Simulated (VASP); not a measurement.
# Ti (P6_3/mmc) in VASP: vibrations by perturbation theory with PBE

Aim: the vibrations by perturbation theory of Ti with PBE.

Everything below comes from runs of VASP 6.6.1. Logs are shortened: lines on timing, memory, paths and dates and some standing lists are left out, and cuts for length are marked.

## (1) The cell of the first run

It takes space group P6_3/mmc (No. 194, hexagonal). Conventional cell: a = 2.938 Å, b = 2.938 Å, c = 4.651 Å, α = 90.00°, β = 90.00°, γ = 120.00°. Ti (site symmetry -6m2) has 12 Ti at 2.88 to 2.94 Å within 3.8 Å.

## (2) Vibrations by perturbation theory, PBE

Contents of INCAR:

```
PREC = Accurate
ENCUT = 520
EDIFF = 1E-8
ISMEAR = 0
SIGMA = 0.15
LREAL = F
LASPH = T
NELM = 100
ALGO = Normal
ISIF = 2
LWAVE = F
LCHARG = F
GGA = PE
IBRION = 8
NSW = 1
```

Contents of KPOINTS:

```
Automatic mesh
0
Gamma
  18 18 10
```

Contents of POSCAR:

```
Ti
1.0
    2.9382568838      0.0000000000      0.0000000000
   -1.4691284419      2.5446051042      0.0000000000
    0.0000000000      0.0000000000      4.6505573013
Ti
2
Direct
    0.3333333333      0.6666666667      0.2500000000
    0.6666666667      0.3333333333      0.7500000000
```

Potentials or basis: VASP PAW PBE potentials, release 64 (Ti_sv).

Launch:

```console
$ cat potpaw_PBE.64/Ti_sv/POTCAR > POTCAR
$ mpirun -np 1 vasp_std > vasp.out
```

OUTCAR:

```text
PREC = Accurate
   ENCUT = 520
   EDIFF = 1E-8
   ISMEAR = 0
   LREAL = F
   LASPH = T
   NELM = 100
   ISIF = 2
   GGA = PE
   IBRION = 8
   NSW = 1

 ion  position               nearest neighbor table
   1  0.333  0.667  0.250-   2 2.88   2 2.88   2 2.88   2 2.88   2 2.88   2 2.88
   2  0.667  0.333  0.750-   1 2.88   1 2.88   1 2.88   1 2.88   1 2.88   1 2.88

  LATTYP: Found a hexagonal cell.
 ALAT       =     2.9382568838
 C/A-ratio  =     1.5827606248

  Lattice vectors:

 A1 = (   2.9382568838,   0.0000000000,   0.0000000000)
 A2 = (  -1.4691284419,   2.5446051042,   0.0000000000)
 A3 = (   0.0000000000,   0.0000000000,   4.6505573013)

Analysis of symmetry for initial positions (statically):
=====================================================================
 Subroutine PRICEL returns:
 Original cell was already a primitive cell.

 Routine SETGRP: Setting up the symmetry group for a
 hexagonal supercell.

 Subroutine GETGRP returns: Found 24 space group operations
 (whereof 12 operations were pure point group operations)
 out of a pool of 24 trial point group operations.

The static configuration has the point symmetry D_3d.
 The point group associated with its full space group is D_6h.

Analysis of symmetry for dynamics (positions and initial velocities):
=====================================================================
 Subroutine PRICEL returns:
 Original cell was already a primitive cell.

 Routine SETGRP: Setting up the symmetry group for a
 hexagonal supercell.

 Subroutine GETGRP returns: Found 24 space group operations
 (whereof 12 operations were pure point group operations)
 out of a pool of 24 trial point group operations.

The dynamic configuration has the point symmetry D_3d.
 The point group associated with its full space group is D_6h.

 Subroutine INISYM returns: Found 24 space group operations
 (whereof 12 operations are pure point group operations),
 and found     1 'primitive' translations

----------------------------------------------------------------------------------------

                                     Primitive cell

  volume of cell :      34.7708

  direct lattice vectors                    reciprocal lattice vectors
     2.938256884  0.000000000  0.000000000     0.340337840  0.196494143  0.000000000
    -1.469128442  2.544605104  0.000000000     0.000000000  0.392988287  0.000000000
     0.000000000  0.000000000  4.650557301     0.000000000  0.000000000  0.215027992

  length of vectors
     2.938256884  2.938256884  4.650557301     0.392988287  0.392988287  0.215027992

  position of ions in fractional coordinates (direct lattice)
     0.333333333  0.666666667  0.250000000
     0.666666667  0.333333333  0.750000000

  ion indices of the primitive-cell ions
   primitive index   ion index
                 1           1
                 2           2

----------------------------------------------------------------------------------------

 KPOINTS: Automatic mesh

Automatic generation of k-mesh.
 Grid dimensions read from file:
 generate k-points for:   18   18   10

 Generating k-lattice:

  Cartesian coordinates                     Fractional coordinates (reciprocal lattice)
     0.018907658  0.010916341  0.000000000     0.055555556  0.000000000  0.000000000
     0.000000000  0.021832683  0.000000000     0.000000000  0.055555556  0.000000000
     0.000000000  0.000000000  0.021502799     0.000000000  0.000000000  0.100000000

  Length of vectors
     0.021832683  0.021832683  0.021502799

  Shift w.r.t. Gamma in fractional coordinates (k-lattice)
[... 92 lines left out ...]

 number of electron      24.0000002 magnetization

 Free energy of the ion-electron system (eV)
  ---------------------------------------------------
  ext. energy  EPLUGINS =         0.00000000
  ---------------------------------------------------
  free energy    TOTEN  =       -15.68348826 eV

  energy without entropy =      -15.66021177  energy(sigma->0) =      -15.67185001

 E-fermi :   8.3265     XC(G=0): -11.4927

 val. band max:        8.3213902254   @ k =   0.2778   0.2778   0.4000
 cond. band min:       8.3273582509   @ k =   0.3333   0.1667   0.4000
 fundamental gap:      0.0059680254
 Fermi energy:         8.3265391758

 k-point     1 :       0.0000    0.0000    0.0000
  band No.  band energies     occupation
      1     -48.5357      2.00000
      2     -48.3992      2.00000
      3     -25.1224      2.00000
      4     -24.4823      2.00000
      5     -24.4823      2.00000
      6     -24.4157      2.00000
[... 433 lines left out ...]
      3     -24.9223      2.00000
      4     -24.8184      2.00000
      5     -24.8050      2.00000
      6     -24.6472      2.00000
[... 8 lines left out ...]
     15       9.4936      0.00000
     16      11.4286      0.00000

 [... further k-points ...]

------------------------ aborting loop because EDIFF is reached ----------------------------------------

  FORCE on cell =-STRESS in cart. coord.  units (eV):
  Direction    XX          YY          ZZ          XY          YZ          ZX
  --------------------------------------------------------------------------------------
  -------------------------------------------------------------------------------------
  Total       -0.0440945     -0.0440945     -0.0521217      0.0000000      0.0000000      0.0000000
  in kB       -2.0317929     -2.0317929     -2.4016739      0.0000000      0.0000000      0.0000000
  external PRESSURE =      -2.1550866 kB  Pullay stress =       0.0000000 kB

 VOLUME and BASIS-vectors are now :
 -----------------------------------------------------------------------------
  energy-cutoff  :      520.00
  volume of cell :       34.77
      direct lattice vectors                 reciprocal lattice vectors
     2.938256884  0.000000000  0.000000000     0.340337840  0.196494143  0.000000000
    -1.469128442  2.544605104  0.000000000     0.000000000  0.392988287  0.000000000
     0.000000000  0.000000000  4.650557301     0.000000000  0.000000000  0.215027992

 POSITION                                       TOTAL-FORCE (eV/Angst)
 -----------------------------------------------------------------------------------
     -0.00000      1.69640      1.16264         0.000000     -0.000000      0.000000
      1.46913      0.84820      3.48792        -0.000000      0.000000      0.000000
 -----------------------------------------------------------------------------------
    total drift:                               -0.000000      0.000000     -0.000000

  FREE ENERGIE OF THE ION-ELECTRON SYSTEM (eV)
  ---------------------------------------------------
  free  energy   TOTEN  =       -15.6834882605 eV

  energy  without entropy=      -15.6602117655  energy(sigma->0) =      -15.67185001

[... ionic steps 2 to 3 ...]

--------------------------------------- Ionic step        4  -------------------------------------------

------------------------ aborting loop because EDIFF is reached ----------------------------------------

[... ionic steps 5 to 5 ...]

--------------------------------------- Ionic step        6  -------------------------------------------

 Free energy of the ion-electron system (eV)
  ---------------------------------------------------
  ---------------------------------------------------
  free energy    TOTEN  =        -0.65879448 eV

  energy without entropy =       -0.65879448

------------------------ aborting loop because EDIFF is reached ----------------------------------------

 INTERNAL STRAIN TENSOR  FOR ION    1  DIRECTION 3   (eV/Angst):
 -----------------------------------------------------------------------------
    -0.01614  0.00000  0.00000
     0.00000 -0.01614  0.00000
     0.00000  0.00000  0.02915

 INTERNAL STRAIN TENSOR FOR ION    2 for displacements in x,y,z  (eV/Angst):
          X           Y           Z          XY          YZ          ZX
  --------------------------------------------------------------------------------
  x     0.00000     0.00000     0.00000     2.32283     0.00000     0.00000
  y     2.32283    -2.32283     0.00000     0.00000     0.00000     0.00000
  z     0.00000    -0.00000     0.00000     0.00000     0.00000     0.00000

 SECOND DERIVATIVES (NOT SYMMETRIZED)
 ------------------------------------
               1X          1Y          1Z          2X          2Y          2Z
  1X    -1.496320    0.000000    0.000000    1.496320    0.000000    0.000000
  1Y     0.000000   -1.496320    0.000000    0.000000    1.496320    0.000000
  1Z     0.000000    0.000000   -2.977527    0.000000    0.000000    2.977527
  2X     1.496320    0.000000    0.000000   -1.496320    0.000000    0.000000
  2Y     0.000000    1.496320    0.000000    0.000000   -1.496320    0.000000
  2Z     0.000000    0.000000    2.977527    0.000000    0.000000   -2.977527

 Eigenvectors and eigenvalues of the dynamical matrix
 ----------------------------------------------------

   1 f  =    5.513362 THz    34.641473 2PiTHz  183.905951 cm-1    22.801422 meV
             X         Y         Z           dx          dy          dz
     -0.000000  1.696403  1.162639     0.000000    0.000000    0.707107
      1.469128  0.848202  3.487918     0.000000   -0.000000   -0.707107
[... 11 lines left out ...]
   4 f  =    0.000000 THz     0.000000 2PiTHz    0.000000 cm-1     0.000000 meV
             X         Y         Z           dx          dy          dz
     -0.000000  1.696403  1.162639     0.013153    0.165214   -0.687409
      1.469128  0.848202  3.487918     0.013153    0.165214   -0.687409

   5 f/i=    0.000000 THz     0.000000 2PiTHz    0.000002 cm-1     0.000000 meV
             X         Y         Z           dx          dy          dz
     -0.000000  1.696403  1.162639    -0.083222   -0.682386   -0.165599
      1.469128  0.848202  3.487918    -0.083222   -0.682386   -0.165599

   6 f/i=    0.000000 THz     0.000001 2PiTHz    0.000003 cm-1     0.000000 meV
             X         Y         Z           dx          dy          dz
     -0.000000  1.696403  1.162639    -0.702069    0.083984    0.006751
      1.469128  0.848202  3.487918    -0.702069    0.083984    0.006751

--------------------------------------------------------------------------------------------------------

 ELASTIC MODULI CONTR FROM IONIC RELAXATION (kBar)
 Direction    XX          YY          ZZ          XY          YZ          ZX
 --------------------------------------------------------------------------------
 XX        -166.1526    166.1526     -0.0000     -0.0000      0.0000      0.0000
 YY         166.1526   -166.1526      0.0000      0.0000      0.0000      0.0000
 ZZ          -0.0000      0.0000     -0.0000      0.0000      0.0000      0.0000
 XY          -0.0000      0.0000      0.0000   -166.1526      0.0000      0.0000
 YZ           0.0000      0.0000      0.0000      0.0000      0.0000      0.0000
 ZX           0.0000      0.0000      0.0000      0.0000      0.0000      0.0000
 --------------------------------------------------------------------------------
```

It took 16 min on 1 thread of Intel Xeon 6975P-C (Granite Rapids), shared host; peak memory 1 GiB.

What came out:

- Highest phonon frequency at Γ: 184 cm⁻¹

Phonon frequencies in cm⁻¹ (negative: imaginary):
```
              q point        frequencies
(0.000, 0.000, 0.000)  0 0 0 130 130 184
```
